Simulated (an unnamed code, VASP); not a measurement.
## Two plane-wave programs on RuW7S16

INCAR

```
ALGO     = Normal         # electronic algorithm
EDIFF    = 1E-6           # SCF threshold, eV
ENCUT    = 520            # plane-wave cutoff, eV
GGA      = PS             # functional
ISIF     = 2              # what is computed and relaxed
ISMEAR   = 0              # smearing method
ISPIN    = 2              # spin polarisation
LASPH    = True           # aspherical terms in the spheres
LCHARG   = False          # write CHGCAR
LDAU     = True           # DFT+U
LDAUJ    = 0 0 0        
LDAUL    = 2 -1 -1        # shell
LDAUPRINT= 1            
LDAUTYPE = 2            
LDAUU    = 2 0 0          # U, eV
LMAXMIX  = 4              # l up to which the mixer works
LORBIT   = 11             # projections on sites
LREAL    = Auto         
LUSENCCL = False        
LWAVE    = False          # write WAVECAR
MAGMOM   = 0 0 0 0 0 0 0 0 0 0 0 0 0 0 0 0 0 0 0 0 0 0 0 0 # initial moments
NBANDS   = 126            # bands
NELM     = 150            # most SCF steps
PREC     = Accurate       # precision mode
SIGMA    = 0.05           # smearing width, eV
```

The input KPOINTS:

```
k-points
0
Gamma
  3 3 2
```

The input POSCAR:

```
RuW7S16
1.0
    6.3064000000      0.0000000000      0.0000000000
   -3.1532000000      5.4615026000      0.0000000000
    0.0000000000      0.0000000000     12.3230000000
Ru W S
1 7 16
Direct
    0.1919375485      0.3812914823      0.2503727827
    0.1609918993      0.8176699247      0.2503426283
    0.6625197763      0.3216963756      0.2503432791
    0.6595185057      0.8174499737      0.2503463566
    0.3349836138      0.1672688404      0.7503563673
    0.3351423891      0.6672997351      0.7503561173
    0.8352751760      0.1672657648      0.7503561708
    0.8348162654      0.6666436942      0.7503555380
    0.1685397175      0.3340871035      0.6234789236
    0.1682348090      0.8340369164      0.6234718005
    0.6680771818      0.3331594399      0.6232837412
    0.6687838206      0.8340294753      0.6234715965
    0.3165817562      0.1660269149      0.1298375248
    0.3425980897      0.6823218762      0.1172837775
    0.8523157259      0.1656899040      0.1297936517
    0.8258654951      0.6486384353      0.1240156669
    0.1685390626      0.3340873518      0.8772335502
    0.1682344697      0.8340353127      0.8772407256
    0.6680785522      0.3331612603      0.8774282561
    0.6687827942      0.8340291830      0.8772401603
    0.3166061732      0.1660254562      0.3708605871
    0.3426547125      0.6824474654      0.3834340133
    0.8522750799      0.1656869564      0.3709130625
    0.8258680481      0.6486343243      0.3766657796
```

Input for the unnamed code:

```yaml
crystal:
  lattice:
    - [6.3064, 0.0, 0.0]
    - [-3.1532, 5.4615026, 0.0]
    - [0.0, 0.0, 12.323]
  atoms:
    - { symbol: Ru, position: [0.1919375485, 0.3812914823, 0.2503727827], spin: 3.0 }
    - { symbol: W, position: [0.1609918993, 0.8176699247, 0.2503426283] }
    - { symbol: W, position: [0.6625197763, 0.3216963756, 0.2503432791] }
    - { symbol: W, position: [0.6595185057, 0.8174499737, 0.2503463566] }
    - { symbol: W, position: [0.3349836138, 0.1672688404, 0.7503563673] }
    - { symbol: W, position: [0.3351423891, 0.6672997351, 0.7503561173] }
    - { symbol: W, position: [0.835275176, 0.1672657648, 0.7503561708] }
    - { symbol: W, position: [0.8348162654, 0.6666436942, 0.750355538] }
    - { symbol: S, position: [0.1685397175, 0.3340871035, 0.6234789236] }
    - { symbol: S, position: [0.168234809, 0.8340369164, 0.6234718005] }
    - { symbol: S, position: [0.6680771818, 0.3331594399, 0.6232837412] }
    - { symbol: S, position: [0.6687838206, 0.8340294753, 0.6234715965] }
    - { symbol: S, position: [0.3165817562, 0.1660269149, 0.1298375248] }
    - { symbol: S, position: [0.3425980897, 0.6823218762, 0.1172837775] }
    - { symbol: S, position: [0.8523157259, 0.165689904, 0.1297936517] }
    - { symbol: S, position: [0.8258654951, 0.6486384353, 0.1240156669] }
    - { symbol: S, position: [0.1685390626, 0.3340873518, 0.8772335502] }
    - { symbol: S, position: [0.1682344697, 0.8340353127, 0.8772407256] }
    - { symbol: S, position: [0.6680785522, 0.3331612603, 0.8774282561] }
    - { symbol: S, position: [0.6687827942, 0.834029183, 0.8772401603] }
    - { symbol: S, position: [0.3166061732, 0.1660254562, 0.3708605871] }
    - { symbol: S, position: [0.3426547125, 0.6824474654, 0.3834340133] }
    - { symbol: S, position: [0.8522750799, 0.1656869564, 0.3709130625] }
    - { symbol: S, position: [0.8258680481, 0.6486343243, 0.3766657796] }
basis:
  ecutwfc: 420
  ecutrho_ratio: 4
kpoints:
  mp_grid: { grid: [3, 3, 2] }
hamiltonian:
  xc: pbesol
  hubbard:
    sites:
      - { site: 0, l: d, u_eff: 2.0, starting_ns: [{ spin: up, occupation_matrix: s0up }, { spin: down, occupation_matrix: s0down }] }
    occupation_matrices:
      s0up:
        matrix:
          - [0.34547, 0.36366, 0.05836, 0.17505, -0.19226]
          - [0.36366, 0.44715, 0.06576, 0.07538, -0.28474]
          - [0.05836, 0.06576, 0.93257, -0.07321, 0.14516]
          - [0.17505, 0.07538, -0.07321, 0.81987, 0.28]
          - [-0.19226, -0.28474, 0.14516, 0.28, 0.40495]
      s0down:
        matrix:
          - [0.02, 0.0, 0.0, 0.0, 0.0]
          - [0.0, 0.02, 0.0, 0.0, 0.0]
          - [0.0, 0.0, 0.02, 0.0, 0.0]
          - [0.0, 0.0, 0.0, 0.02, 0.0]
          - [0.0, 0.0, 0.0, 0.0, 0.02]
    ns_hold: until_converged
scf:
  occupations: { method: gaussian, width: 0.05 }
  lower_state_search: "off"
  max_iter: 150
output:
  forces: true
  stress: true
  eigenvalues: true
  populations: true
  hubbard: { sites: [{ site: 0, l: d }] }
magnetization:
  spin_polarized: true
```

Alike in both runs: task single point; functional PBEsol; k mesh 3 × 3 × 2; occupations gaussian, width 0.05 eV; collinear spin; Hubbard terms Ru d U = 2.0 eV.

|  | VASP | unnamed code |
| --- | --- | --- |
| version | VASP 6.6.1 | unnamed code |
| potentials or method | VASP PAW PBE potentials, release 64 (Ru_pv, W_sv, S) | scalar-relativistic, plane waves, PAW |
| plane-wave cutoff (eV) | 520 | 420 |
| valence electrons in the cell | 208 | 210 |

|  | VASP | unnamed code | unnamed code less VASP |
| --- | --- | --- | --- |
| gap on the k mesh at the Fermi level (eV) | 0.42 | 0.41 | -0.008 |
| least direct gap on the mesh (eV) | 0.67 | 0.66 | -0.009 |
| pressure (GPa) | 0.5 | 0.5 | -0.05 |
| traceless stress, the component that is largest in VASP (GPa) | -1.68 | -1.68 | -0.003 |
| rms of the force components (eV/Å) | 0.014 | 0.003 | -0.0109 |

VASP's potentials were made for PBE, not for PBEsol. The programs project onto different local orbitals, so the same U acts differently, and such runs can settle in different states. Atom by atom the forces differ by 0.014 eV/Å (rms over components). VASP's potentials hold 208 valence electrons a cell and the unnamed code's 210, so a difference there can come from the potentials and not from the codes. The unnamed code's warnings: seeded moment not kept, specified occupation not kept.

Spin-orbit coupling is off throughout.

Cost of the runs:

- unnamed code: 107 s of wall time on 8 threads of an Intel Xeon Platinum 8259CL (Skylake/Cascade Lake), started by `dft run input.yaml --threads 8 --pin off --max-ram 16384MiB --backend cpu --events-out ev --progress --plain --runs-dir out`.

Each run was timed once on a shared host, so it is rough. A run may also have computed things that aren't shown. The unnamed code was a development build.
